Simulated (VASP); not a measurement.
# Hg (P6_3/mmc) in VASP: notebook

Runs on Hg. Level: PBE+D3(BJ). Tasks: single point.

Program: VASP 6.6.1. These are calculated values, not measurements. Logs are shortened: lines on timing, memory, paths and dates and some standing lists are left out, and cuts for length are marked.

**1. The cell of the first run**

The structure is hexagonal, space group P6_3/mmc (No. 194). Conventional cell: a = 3.352 Å, b = 3.352 Å, c = 5.286 Å, α = 90.00°, β = 90.00°, γ = 120.00°. Hg (site symmetry -6m2) has 12 Hg at 3.28 to 3.35 Å within 4.3 Å.

**2. Single point, PBE+D3(BJ)**

File INCAR:

```
PREC     = Accurate       # precision mode
ENCUT    = 520            # plane-wave cutoff, eV
EDIFF    = 1E-7           # SCF threshold, eV
ISMEAR   = 0              # smearing method
SIGMA    = 0.15           # smearing width, eV
LREAL    = F              # projectors in reciprocal space
LASPH    = T              # aspherical terms in the spheres
NELM     = 100            # most SCF steps
ALGO     = Normal         # electronic algorithm
ISIF     = 2              # what is computed and relaxed
LWAVE    = F              # write WAVECAR
LCHARG   = F              # write CHGCAR
GGA      = PE             # functional
IVDW     = 12             # dispersion correction
NBANDS   = 19             # bands
```

File KPOINTS:

```
Automatic mesh
0
Gamma
  15 15 8
```

File POSCAR:

```
Hg
1.0
    3.3522124042      0.0000000000      0.0000000000
   -1.6761062021      2.9031011009      0.0000000000
    0.0000000000      0.0000000000      5.2861746114
Hg
2
Direct
    0.6666666667      0.3333333333      0.7500000000
    0.3333333333      0.6666666667      0.2500000000
```

Potentials or basis: VASP PAW PBE potentials, release 64 (Hg).

Launch:

```console
$ cat potpaw_PBE.64/Hg/POTCAR > POTCAR
$ mpirun -np 1 vasp_std > vasp.out
```

OUTCAR:

```text
PREC = Accurate
   ENCUT = 520
   EDIFF = 1E-7
   ISMEAR = 0
   LREAL = F
   LASPH = T
   NELM = 100
   ISIF = 2
   GGA = PE
   IVDW = 12
 IVDW          = 12

 ion  position               nearest neighbor table
   1  0.667  0.333  0.750-   2 3.28   2 3.28   2 3.28   2 3.28   2 3.28   2 3.28
   2  0.333  0.667  0.250-   1 3.28   1 3.28   1 3.28   1 3.28   1 3.28   1 3.28

  LATTYP: Found a hexagonal cell.
 ALAT       =     3.3522124042
 C/A-ratio  =     1.5769211416

  Lattice vectors:

 A1 = (   3.3522124042,   0.0000000000,   0.0000000000)
 A2 = (  -1.6761062021,   2.9031011009,   0.0000000000)
 A3 = (   0.0000000000,   0.0000000000,   5.2861746114)

Analysis of symmetry for initial positions (statically):
=====================================================================
 Subroutine PRICEL returns:
 Original cell was already a primitive cell.

 Routine SETGRP: Setting up the symmetry group for a
 hexagonal supercell.

 Subroutine GETGRP returns: Found 24 space group operations
 (whereof 12 operations were pure point group operations)
 out of a pool of 24 trial point group operations.

The static configuration has the point symmetry D_3d.
 The point group associated with its full space group is D_6h.

Analysis of symmetry for dynamics (positions and initial velocities):
=====================================================================
 Subroutine PRICEL returns:
 Original cell was already a primitive cell.

 Routine SETGRP: Setting up the symmetry group for a
 hexagonal supercell.

 Subroutine GETGRP returns: Found 24 space group operations
 (whereof 12 operations were pure point group operations)
 out of a pool of 24 trial point group operations.

The dynamic configuration has the point symmetry D_3d.
 The point group associated with its full space group is D_6h.

 Subroutine INISYM returns: Found 24 space group operations
 (whereof 12 operations are pure point group operations),
 and found     1 'primitive' translations

----------------------------------------------------------------------------------------

                                     Primitive cell

  volume of cell :      51.4441

  direct lattice vectors                    reciprocal lattice vectors
     3.352212404  0.000000000  0.000000000     0.298310453  0.172229620  0.000000000
    -1.676106202  2.903101101  0.000000000     0.000000000  0.344459240  0.000000000
     0.000000000  0.000000000  5.286174611     0.000000000  0.000000000  0.189172714

  length of vectors
     3.352212404  3.352212404  5.286174611     0.344459240  0.344459240  0.189172714

  position of ions in fractional coordinates (direct lattice)
     0.666666667  0.333333333  0.750000000
     0.333333333  0.666666667  0.250000000

  ion indices of the primitive-cell ions
   primitive index   ion index
                 1           1
                 2           2

----------------------------------------------------------------------------------------

 KPOINTS: Automatic mesh

Automatic generation of k-mesh.
 Grid dimensions read from file:
 generate k-points for:   15   15    8

 Generating k-lattice:

  Cartesian coordinates                     Fractional coordinates (reciprocal lattice)
     0.019887364  0.011481975  0.000000000     0.066666667  0.000000000  0.000000000
     0.000000000  0.022963949  0.000000000     0.000000000  0.066666667  0.000000000
     0.000000000  0.000000000  0.023646589     0.000000000  0.000000000  0.125000000

  Length of vectors
     0.022963949  0.022963949  0.023646589

  Shift w.r.t. Gamma in fractional coordinates (k-lattice)
     0.000000000  0.000000000  0.000000000

 Subroutine IBZKPT returns following result:
 ===========================================

 Found    135 irreducible k-points:

 Following reciprocal coordinates:
            Coordinates               Weight
  0.000000  0.000000  0.000000      1.000000
  0.066667 -0.000000  0.000000      6.000000
  0.133333 -0.000000  0.000000      6.000000
  0.200000 -0.000000  0.000000      6.000000
  0.266667 -0.000000  0.000000      6.000000
  0.333333 -0.000000  0.000000      6.000000
[... 16 lines left out ...]
  0.333333  0.200000  0.000000     12.000000
  0.400000  0.200000  0.000000      6.000000
 [... further k-points ...]
   k-points           NKPTS =    135   k-points in BZ     NKDIM =    135   number of bands    NBANDS=     19
   number of dos      NEDOS =    301   number of ions     NIONS =      2
   total plane-waves  NPLWV =  31360
   dimension x,y,z NGX =    28 NGY =   28 NGZ =   40
   dimension x,y,z NGXF=    56 NGYF=   56 NGZF=   80
   ions per type =               2
   NGX,Y,Z   is equivalent  to a cutoff of  13.89, 13.89, 12.58 a.u.
   NGXF,Y,Z  is equivalent  to a cutoff of  27.77, 27.77, 25.16 a.u.
 SYSTEM =  unknown system
   PREC   = accura    normal or accurate (medium, high low for compatibility)
   ISTART =      0    job   : 0-new  1-cont  2-samecut
   ICHARG =      2    charge: 1-file 2-atom 10-const
   ISPIN  =      1    spin polarized calculation?
   LNONCOLLINEAR =      F non collinear calculations
   LSORBIT =      F    spin-orbit coupling
   LASPH  =      T    aspherical Exc in radial PAW
   ENCUT  =  520.0 eV  38.22 Ry    6.18 a.u.   6.23  6.23  9.83*2*pi/ulx,y,z
   NELM   =    100;   NELMIN=  2; NELMDL= -5     # of ELM steps
   EDIFF  = 0.1E-06   stopping-criterion for ELM
   LREAL  =      F    real-space projection
   EDIFFG = 0.1E-05   stopping-criterion for IOM
   NSW    =      0    number of steps for IOM
   IBRION =     -1    ionic relax: 0-MD 1-quasi-New 2-CG
   NFREE  =      0    steps in history (QN), initial steepest desc. (CG)
   ISIF   =      2    stress and relaxation
   ISYM   =      2    0-nonsym 1-usesym 2-fastsym
   POTIM  = 0.5000    time-step for ionic-motion
   TEBEG  =    0.0;   TEEND  =   0.0 temperature during run
   PSTRESS=    0.0 pullay stress
   NELECT =      24.0000    total number of electrons
   NUPDOWN=      -1.0000    fix difference up-down
   EMIN   =  10.00;   EMAX   =-10.00  energy-range for DOS
   EFERMI =   0.00;   METHOD = LEGACY
   ISMEAR =     0;   SIGMA  =   0.15  broadening in eV -4-tet -1-fermi 0-gaus
   EFERMI_NEDOS =   21; number of points for ismear=-14 and -15
   IALGO  =     38    algorithm
   IMIX   =      4    mixing-type and parameters
     AMIX     =   0.40;   BMIX     =  1.00
     AMIX_MAG =   1.60;   BMIX_MAG =  1.00
  volume/ion in A,a.u.               =      25.72       173.58
  Fermi-wavevector in a.u.,A,eV,Ry     =   1.269697  2.399380 21.934375  1.612131
  Thomas-Fermi vector in A             =   2.402725
   LORBIT       =      0    0 simple, 1 ext, 2 COOP (PROOUT), +10 PAW based schemes
   GGA     = PE    functional components
   LHFCALC =     F    Hartree Fock is set to
   AEXX    =    0.0000 exact exchange contribution
   IVDW    =    12    specifies the selected vdW correction
   LEPSILON=     F    determine dielectric tensor
   LRPA    =     F    only Hartree local field effects (RPA)
 non-spin polarized calculation
 Gauss-broadening in eV      SIGMA  =   0.15
  energy-cutoff  :      520.00
  volume of cell :       51.44
 maximum number of plane-waves:      1412
 NGX is ok and might be reduce to    28

 number of electron      24.0000002 magnetization

 Free energy of the ion-electron system (eV)
  ---------------------------------------------------
  ext. energy  EPLUGINS =         0.00000000
  ---------------------------------------------------
  free energy    TOTEN  =        -0.29707983 eV

  energy without entropy =       -0.29215950  energy(sigma->0) =       -0.29461967

 E-fermi :   1.8022     XC(G=0): -10.3843

 val. band max:        1.7595550222   @ k =   0.2667   0.2000   0.1250
 cond. band min:       1.8242181505   @ k =   0.3333   0.0667   0.0000
 fundamental gap:      0.0646631283
 Fermi energy:         1.8022022290

 k-point     1 :       0.0000    0.0000    0.0000
  band No.  band energies     occupation
      1      -6.2752      2.00000
      2      -5.4156      2.00000
      3      -4.5812      2.00000
      4      -4.5812      2.00000
      5      -4.5693      2.00000
      6      -4.4558      2.00000
[... 11 lines left out ...]
     18      15.8251      0.00000
     19      16.0082      0.00000

 k-point     2 :       0.0667   -0.0000    0.0000
  band No.  band energies     occupation
      1      -6.1854      2.00000
      2      -5.3730      2.00000
      3      -4.6464      2.00000
      4      -4.5468      2.00000
      5      -4.5003      2.00000
      6      -4.4630      2.00000
[... 11 lines left out ...]
     18      16.2458      0.00000
     19      16.5287      0.00000

 k-point     3 :       0.1333   -0.0000    0.0000
  band No.  band energies     occupation
      1      -5.9292      2.00000
      2      -5.2661      2.00000
      3      -4.7068      2.00000
      4      -4.4906      2.00000
      5      -4.4659      2.00000
      6      -4.4477      2.00000
[... 11 lines left out ...]
     18      16.2594      0.00000
     19      16.6642      0.00000

 k-point     4 :       0.2000   -0.0000    0.0000
  band No.  band energies     occupation
      1      -5.5680      2.00000
      2      -5.1722      2.00000
      3      -4.6968      2.00000
      4      -4.5988      2.00000
      5      -4.5017      2.00000
      6      -4.4923      2.00000
[... 407 lines left out ...]
     18      10.8116      0.00000
     19      12.6857      0.00000

 k-point    23 :       0.3333    0.2000    0.0000
  band No.  band energies     occupation
      1      -5.1404      2.00000
      2      -5.0632      2.00000
      3      -4.9398      2.00000
      4      -4.6631      2.00000
      5      -4.3965      2.00000
      6      -4.3535      2.00000
[... 11 lines left out ...]
     18      10.3895      0.00000
     19      12.4046      0.00000

 k-point    24 :       0.4000    0.2000    0.0000
  band No.  band energies     occupation
      1      -5.1663      2.00000
      2      -5.0757      2.00000
      3      -4.9402      2.00000
      4      -4.6580      2.00000
      5      -4.4210      2.00000
      6      -4.3126      2.00000
[... 11 lines left out ...]
     18      10.2631      0.00000
     19      12.3160      0.00000

 [... further k-points ...]

------------------------ aborting loop because EDIFF is reached ----------------------------------------

 Edisp (eV)   -0.81393

 E8    (eV) :    -0.3690

  FORCE on cell =-STRESS in cart. coord.  units (eV):
  Direction    XX          YY          ZZ          XY          YZ          ZX
  --------------------------------------------------------------------------------------
  -------------------------------------------------------------------------------------
  Total       0.04779     0.04779     0.06693     0.00000    -0.00000     0.00000
  in kB       1.48843     1.48843     2.08435     0.00000    -0.00000     0.00000
  external pressure =        1.69 kB  Pullay stress =        0.00 kB

 VOLUME and BASIS-vectors are now :
 -----------------------------------------------------------------------------
  energy-cutoff  :      520.00
  volume of cell :       51.44
      direct lattice vectors                 reciprocal lattice vectors
     3.352212404  0.000000000  0.000000000     0.298310453  0.172229620  0.000000000
    -1.676106202  2.903101101  0.000000000     0.000000000  0.344459240  0.000000000
     0.000000000  0.000000000  5.286174611     0.000000000  0.000000000  0.189172714

 POSITION                                       TOTAL-FORCE (eV/Angst)
 -----------------------------------------------------------------------------------
      1.67611      0.96770      3.96463        -0.000000      0.000000      0.000000
     -0.00000      1.93540      1.32154         0.000000     -0.000000      0.000000
 -----------------------------------------------------------------------------------
    total drift:                               -0.000000      0.000000     -0.000000

  FREE ENERGIE OF THE ION-ELECTRON SYSTEM (eV)
  ---------------------------------------------------
  free  energy   TOTEN  =        -1.1110133958 eV

  energy  without entropy=       -1.1060930638  energy(sigma->0) =       -1.10855323
```

Wall time 96 s (1 thread of Intel Xeon 6975P-C (Granite Rapids), shared host); peak memory 0.26 GiB.

What came out:

| Item | Value |
| --- | --- |
| Free energy | -1.1110 eV |
| Pressure | 0.2 GPa |
| Band gap on the k mesh | zero (bands 12 and 13 overlap by 0.93 eV) |
| Dispersion energy per atom | -0.407 eV |

Caveat: spin-orbit coupling is left out, which moves the levels of the heavy elements.

**3. Single point, PBE+D3(BJ)**

File INCAR:

```
ALGO = Normal ; EDIFF = 1E-6
ENCUT = 520 ; GGA = PE
ISIF = 2 ; ISMEAR = 0
IVDW = 12 ; LASPH = T
LCHARG = F ; LREAL = F
LWAVE = F ; NBANDS = 19
NELM = 100 ; PREC = Accurate
SIGMA = 0.1
```

File KPOINTS:

```
k-points
0
Gamma
  15 15 8
```

POSCAR is that of step 2.

Potentials or basis: VASP PAW PBE potentials, release 64 (Hg).

Launch:

```console
$ cat potpaw_PBE.64/Hg/POTCAR > POTCAR
$ mpirun -np 1 vasp_std > vasp.out
```

OUTCAR:

```text
EDIFF = 1E-6
   ENCUT = 520
   GGA = PE
   ISIF = 2
   ISMEAR = 0
   IVDW = 12
   LASPH = T
   LREAL = F
   NELM = 100
   PREC = Accurate
 IVDW          = 12

 ion  position               nearest neighbor table
   1  0.667  0.333  0.750-   2 3.28   2 3.28   2 3.28   2 3.28   2 3.28   2 3.28
   2  0.333  0.667  0.250-   1 3.28   1 3.28   1 3.28   1 3.28   1 3.28   1 3.28

  LATTYP: Found a hexagonal cell.
 ALAT       =     3.3522124042
 C/A-ratio  =     1.5769211416

  Lattice vectors:

 A1 = (   3.3522124042,   0.0000000000,   0.0000000000)
 A2 = (  -1.6761062021,   2.9031011009,   0.0000000000)
 A3 = (   0.0000000000,   0.0000000000,   5.2861746114)

Analysis of symmetry for initial positions (statically):
=====================================================================
 Subroutine PRICEL returns:
 Original cell was already a primitive cell.

 Routine SETGRP: Setting up the symmetry group for a
 hexagonal supercell.

 Subroutine GETGRP returns: Found 24 space group operations
[... 163 lines left out ...]
  ---------------------------------------------------
  free energy    TOTEN  =        -0.29575851 eV

  energy without entropy =       -0.29372180  energy(sigma->0) =       -0.29474015

 E-fermi :   1.7935     XC(G=0): -10.3842

 val. band max:        1.7597569736   @ k =   0.2667   0.2000   0.1250
 cond. band min:       1.8244230748   @ k =   0.3333   0.0667   0.0000
 fundamental gap:      0.0646661012
 Fermi energy:         1.7934612382

 k-point     1 :       0.0000    0.0000    0.0000
  band No.  band energies     occupation
      1      -6.2750      2.00000
      2      -5.4152      2.00000
      3      -4.5809      2.00000
      4      -4.5809      2.00000
      5      -4.5689      2.00000
      6      -4.4555      2.00000
[... 505 lines left out ...]
      6      -4.3123      2.00000
[... 11 lines left out ...]
     18      10.2633      0.00000
     19      12.3162      0.00000

 [... further k-points ...]

------------------------ aborting loop because EDIFF is reached ----------------------------------------

 Edisp (eV)   -0.81393

 E8    (eV) :    -0.3690

  FORCE on cell =-STRESS in cart. coord.  units (eV):
  Direction    XX          YY          ZZ          XY          YZ          ZX
  --------------------------------------------------------------------------------------
  -------------------------------------------------------------------------------------
  Total       0.05883     0.05883     0.05756     0.00000     0.00000     0.00000
  in kB       1.83217     1.83217     1.79277     0.00000     0.00000     0.00000
  external pressure =        1.82 kB  Pullay stress =        0.00 kB

 VOLUME and BASIS-vectors are now :
 -----------------------------------------------------------------------------
  energy-cutoff  :      520.00
  volume of cell :       51.44
      direct lattice vectors                 reciprocal lattice vectors
     3.352212404  0.000000000  0.000000000     0.298310453  0.172229620  0.000000000
    -1.676106202  2.903101101  0.000000000     0.000000000  0.344459240  0.000000000
     0.000000000  0.000000000  5.286174611     0.000000000  0.000000000  0.189172714

 POSITION                                       TOTAL-FORCE (eV/Angst)
 -----------------------------------------------------------------------------------
      1.67611      0.96770      3.96463        -0.000000      0.000000      0.000000
     -0.00000      1.93540      1.32154         0.000000     -0.000000      0.000000
 -----------------------------------------------------------------------------------
    total drift:                               -0.000000      0.000000     -0.000000

  FREE ENERGIE OF THE ION-ELECTRON SYSTEM (eV)
  ---------------------------------------------------
  free  energy   TOTEN  =        -1.1096920686 eV

  energy  without entropy=       -1.1076553654  energy(sigma->0) =       -1.10867372
```

OSZICAR:

```text
N       E                     dE             d eps       ncg     rms          rms(c)
DAV:   1     0.180524710368E+03    0.18052E+03   -0.12350E+04  5146   0.121E+03
DAV:   2     0.403141663947E+01   -0.17649E+03   -0.16823E+03  5403   0.315E+02
DAV:   3    -0.331369692586E+00   -0.43628E+01   -0.43467E+01  5829   0.540E+01
DAV:   4    -0.338598135773E+00   -0.72284E-02   -0.72277E-02  5567   0.217E+00
DAV:   5    -0.338609429621E+00   -0.11294E-04   -0.11294E-04  5683   0.819E-02    0.392E+00
DAV:   6    -0.297972264053E+00    0.40637E-01   -0.97694E-02  5651   0.323E+00    0.297E+00
DAV:   7    -0.295708066192E+00    0.22642E-02   -0.20196E-02  5551   0.125E+00    0.107E+00
DAV:   8    -0.295703335527E+00    0.47307E-05   -0.30611E-03  5424   0.607E-01    0.674E-02
DAV:   9    -0.295726633195E+00   -0.23298E-04   -0.18944E-05  5807   0.434E-02    0.220E-02
DAV:  10    -0.295758573875E+00   -0.31941E-04   -0.34538E-05  5406   0.462E-02    0.446E-03
DAV:  11    -0.295758506502E+00    0.67373E-07   -0.68273E-07  3495   0.783E-03
   1 F= -.11096921E+01 E0= -.11086737E+01  d E =-.203670E-02
```

Run time: 100 s. Hardware: 1 thread of Intel Xeon 6975P-C (Granite Rapids), shared host; peak memory 0.26 GiB.

What came out:

```yaml
Free_energy: -1.1097 eV
Pressure: 0.2 GPa
Band_gap_on_the_k_mesh: zero (bands 12 and 13 overlap by 0.93 eV)
Dispersion_energy_per_atom: -0.407 eV
```

Levels at points of the mesh, in eV from the Fermi level:
| k point | band 8 | band 9 | band 10 | band 11 | band 12 | band 13 | band 14 | band 15 | band 16 | band 17 |
| --- | --- | --- | --- | --- | --- | --- | --- | --- | --- | --- |
| (0.00, 0.00, 0.00) | -6.16 | -6.16 | -5.51 | -5.51 | -1.12 | -0.77 | 11.67 | 11.67 | 12.91 | 14.03 |
| (0.00, 0.00, 0.50) | -5.92 | -5.70 | -5.70 | -5.70 | -5.70 | 7.10 | 7.10 | 12.75 | 12.75 | 12.75 |

Caveat: spin-orbit coupling is left out, which moves the levels of the heavy elements.

The gap in the log of VASP goes by the Fermi energy; the results here count the filled bands.